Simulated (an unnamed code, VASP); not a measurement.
Two plane-wave programs on Al2Cu

The input INCAR:

```
SYSTEM = Al2Cu
  PREC = Accurate
  ENCUT = 600
  EDIFF = 1E-7
  ISMEAR = 0
  SIGMA = 0.1
  LREAL = .FALSE.
  LASPH = .TRUE.
  NELM = 60
  ALGO = Fast
  ISIF = 3
  LWAVE = .FALSE.
  LCHARG = .FALSE.
  GGA = CA
  IBRION = 2
  NSW = 100
  EDIFFG = -0.005
```

The input KPOINTS:

```
Automatic mesh
0
G
  10 10 14
  0 0 0
```

POSCAR

```
Al2Cu
1.0
    4.1051820000      0.0000000000      0.0000000000
    0.0000000000      4.1051820000      0.0000000000
    0.0000000000      0.0000000000      2.8913130000
Al Cu
2 1
Direct
    0.5000000000      0.0000000000      0.5000000000
    0.0000000000      0.5000000000      0.5000000000
    0.0000000000      0.0000000000      0.0000000000
```

Input for the unnamed code:

```yaml
crystal:
  lattice:
    - [4.105182, 0.0, 0.0]
    - [0.0, 4.105182, 0.0]
    - [0.0, 0.0, 2.891313]
  atoms:
    - { symbol: Al, position: [0.5, 0.0, 0.5] }
    - { symbol: Al, position: [0.0, 0.5, 0.5] }
    - { symbol: Cu, position: [0.0, 0.0, 0.0] }
basis:
  ecutwfc: 520.0
kpoints:
  mp_grid: { grid: [10, 10, 14] }
hamiltonian:
  xc: lda
  pseudopotentials: { kind: paw, paw: { folder: soft_1 } }
scf:
  occupations: { method: gaussian, width: 0.1 }
output:
  forces: true
  stress: true
  eigenvalues: true
  write_density: true
  write_potential: true
  elf: true
  volumetric_format: npy
relax:
  adjacent_minimum: "off"
  f_tol: 0.005
  max_steps: 80
  cell: { stress_tol: 0.05 }
```

Alike in both runs: task relaxation of cell and atoms; functional LDA; k mesh 10 × 10 × 14; occupations gaussian, width 0.1 eV; no spin polarisation.

|  | VASP | unnamed code |
| --- | --- | --- |
| version | VASP 6.6.1 | unnamed code |
| potentials or method | VASP PAW LDA potentials, release 64 (Al, Cu) | scalar-relativistic, plane waves, PAW |
| plane-wave cutoff (eV) | 600 | 520 |
| valence electrons in the cell | 17 | 25 |

```csv
,VASP,unnamed code,unnamed code less VASP
"gap on the k mesh at the Fermi level, each at its own relaxed structure (eV)",none,none,-
relaxed volume (Å³/atom),15.42,15.37,-0.049
relaxed length of the cell vector where the two differ most in proportion (Å),2.825,2.821,-0.0032
```

The unnamed code warns that its potentials were made for another functional, while VASP's fit it. LDA's correlation is that of Perdew and Zunger in VASP and of Perdew and Wang (1992) in the unnamed code. A gap of «none» marks a metal or a gap that the smearing closes. VASP's potentials hold 17 valence electrons a cell and the unnamed code's 25, so a difference there can come from the potentials and not from the codes.

How long it took:

- unnamed code: 58 s of wall time on 2 threads of an Arm Neoverse N1, started by `dft run input.yaml --threads 2 --pin off --max-ram 4096MiB --backend cpu --events-out ev --progress --plain --runs-dir out`.

Each time is that of a single run on a host shared with other jobs, which can slow it. The unnamed code's time covers its whole relaxation, of 5 steps. The unnamed code was a development build. These times show the scale of the cost.
